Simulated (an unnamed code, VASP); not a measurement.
**One calculation of CsAs3, two programs**

The input INCAR:

```
SYSTEM = CsAs3
PREC     = Accurate       ! precision mode
ENCUT    = 600            ! plane-wave cutoff, eV
EDIFF    = 1E-7           ! SCF threshold, eV
ISMEAR   = 0              ! smearing method
SIGMA    = 0.1            ! smearing width, eV
LREAL    = .FALSE.        ! projectors in reciprocal space
LASPH    = .TRUE.         ! aspherical terms in the spheres
NELM     = 80             ! most SCF steps
ALGO     = Normal         ! electronic algorithm
ISIF     = 3              ! what is computed and relaxed
LWAVE    = .FALSE.        ! write WAVECAR
LCHARG   = .FALSE.        ! write CHGCAR
GGA      = PE             ! functional
IBRION   = 2              ! ionic algorithm
NSW      = 90             ! ionic steps
EDIFFG   = -0.04          ! ionic threshold
```

Contents of KPOINTS:

```
regular mesh
0
G
  4 4 4
  0 0 0
```

POSCAR

```
CsAs3
1.0
    4.6456805500      0.0000000000      0.0000000000
    0.0000000000      4.6456805500      0.0000000000
    0.0000000000      0.0000000000      5.6888193500
Cs As
1 3
Direct
    0.5000000000      0.5000000000      0.5000000000
    0.0000000000      0.0000000000      0.6978068800
    0.0000000000      0.0000000000      0.3021931200
    0.0000000000      0.0000000000      0.0000000000
```

Input for the unnamed code:

```yaml
crystal:
  lattice:
    - [4.64568055, 0.0, 0.0]
    - [0.0, 4.64568055, 0.0]
    - [0.0, 0.0, 5.68881935]
  atoms:
    - { symbol: Cs, position: [0.5, 0.5, 0.5] }
    - { symbol: As, position: [0.0, 0.0, 0.69780688] }
    - { symbol: As, position: [0.0, 0.0, 0.30219312] }
    - { symbol: As, position: [0.0, 0.0, 0.0] }
basis:
  ecutwfc: 420
kpoints:
  mp_grid: { grid: [4, 4, 4] }
hamiltonian:
  xc: pbe
scf:
  occupations: { method: gaussian, width: 0.1 }
  lower_state_search: "off"
output:
  forces: true
  stress: true
  eigenvalues: true
relax:
  adjacent_minimum: "off"
  f_tol: 0.04
  max_steps: 70
  cell: { stress_tol: 0.4 }
```

Alike in both runs: task relaxation of cell and atoms; functional PBE; k mesh 4 × 4 × 4; occupations gaussian, width 0.1 eV; no spin polarisation.

|  | VASP | unnamed code |
| --- | --- | --- |
| version | VASP 6.6.1 | unnamed code |
| potentials or method | VASP PAW PBE potentials, release 64 (Cs_sv, As), cutoff 600 eV | scalar-relativistic, plane waves, PAW |
| valence electrons in the cell | 24 | 54 |

VASP gave:

* relaxed volume (Å³/atom): 50.58
* relaxed length of the cell vector where the two differ most in proportion (Å): 7.272

Problem. What did the unnamed code give for the same quantities?

Solution. Relaxed volume (Å³/atom): 49.90; relaxed length of the cell vector where the two differ most in proportion (Å): 7.400.

VASP's potentials hold 24 valence electrons a cell and the unnamed code's 54, so a difference there can come from the potentials and not from the codes.

Neither program's run includes spin-orbit coupling. Noted on VASP's run: the volume moved by over 15 %.

Cost of the runs:

|  | unnamed code | VASP |
| --- | --- | --- |
| wall time | 156 s | not given |
| run on | 1 thread | 1 core |
| processor | Arm Neoverse N1 | Intel Xeon 6975P-C (Granite Rapids) |
| launch command | `dft run input.yaml --threads 1 --pin off --max-ram 2560MiB --backend cpu --events-out ev --progress --plain --runs-dir out` | `mpirun -np 1 vasp_std > vasp.out` |

Each time is that of a single run on a shared host, so it is rough. The unnamed code's time covers its whole relaxation, of 14 steps. The unnamed code was a development build. These times show the scale of the cost.
